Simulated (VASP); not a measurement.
Input of a VASP 6.6.1 run:

The input INCAR:

```
SYSTEM = YN
PREC = Accurate
ENCUT = 600
EDIFF = 1E-6
ISMEAR = 1
SIGMA = 0.27211386245988
LREAL = .FALSE.
LASPH = .TRUE.
NELM = 120
ALGO = Normal
ISIF = 2
LWAVE = .FALSE.
LCHARG = .TRUE.
GGA = PE
LELF = .TRUE.
LVHAR = .TRUE.
NBANDS = 15
GGA_COMPAT = .FALSE.
```

File KPOINTS:

```
regular mesh
0
G
  6 6 6
  0 0 0
```

POSCAR

```
YN
1.0
    0.0000000000      2.6479930000      2.6479930000
    2.6479930000      0.0000000000      2.6479930000
    2.6479930000      2.6479930000      0.0000000000
Y N
1 1
Direct
    0.0000000000      0.0000000000      0.0000000000
    0.7500000000      0.7500000000      0.7500000000
```

Potentials or basis: VASP PAW PBE potentials, release 64 (Y_sv, N).

Command:

```sh
$ cat potpaw_PBE.64/Y_sv/POTCAR potpaw_PBE.64/N/POTCAR > POTCAR
$ mpirun -np 1 vasp_std > vasp.out
```

(1) Estimate the band gap on the k mesh.

(2) Estimate the pressure.

Results:

(1) 2.03 eV, indirect (least direct gap 2.23 eV).

(2) -1.3 GPa.

Time and hardware: the PBE single point behind this (2 atoms in its input) took 18 s of wall time on one MPI rank of Intel Xeon 6975P-C. The host was shared, so the time is rough.
